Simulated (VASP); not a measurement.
Crystal: CsH.

```
Cs H
1.0
     0.02843    3.52360    3.52360
     3.52360    0.02843    3.52360
     3.52360    3.52360    0.02843
Cs H
1 1
Direct
  0.00062 0.00062 0.00062
  0.24938 0.24938 0.24938
```

This cell differs from its parent crystal: strain along [111] +1.2%.

Base run:

* Program: VASP 6.6.1
* Functional: HSE06
* Potentials or basis: VASP PAW PBE potentials, release 64 (Cs_sv, H)
* Cutoff: 400 eV
* k mesh: 4 × 4 × 4
* Occupations: gaussian, width 0.01 eV
* Spin: no spin polarisation

Its results: band gap on the k mesh 3.78 eV (least direct gap 3.81 eV); pressure -0.2 GPa.

Question: The run is repeated on the same cell with these changes: functional from HSE06 to r2SCAN; cutoff from 400 eV to 550 eV; k mesh from 4 × 4 × 4 to 6 × 6 × 6. What comes out?

Answer: Band gap on the k mesh 3.16 eV (least direct gap 3.18 eV); pressure -0.1 GPa.

Several settings changed at once.

Caveats: the structure was generated, so it needn't be the stable form of CsH; the PAW data sets were made with another functional, which shifts forces and pressure a little; spin-orbit coupling is left out, which moves the levels of the heavy elements.

A k mesh can miss the band edges.

Wall times with 2 atoms in the input: r2SCAN single point, 2.9 min on one MPI rank of Intel Xeon (Emerald Rapids); HSE06 single point, 7.5 min on one MPI rank of Intel Xeon 8481C. Launch command: `mpirun -np 1 vasp_std > vasp.out`. The times give a sense of scale, and aren't a controlled comparison. The hosts were shared, so the times are rough.
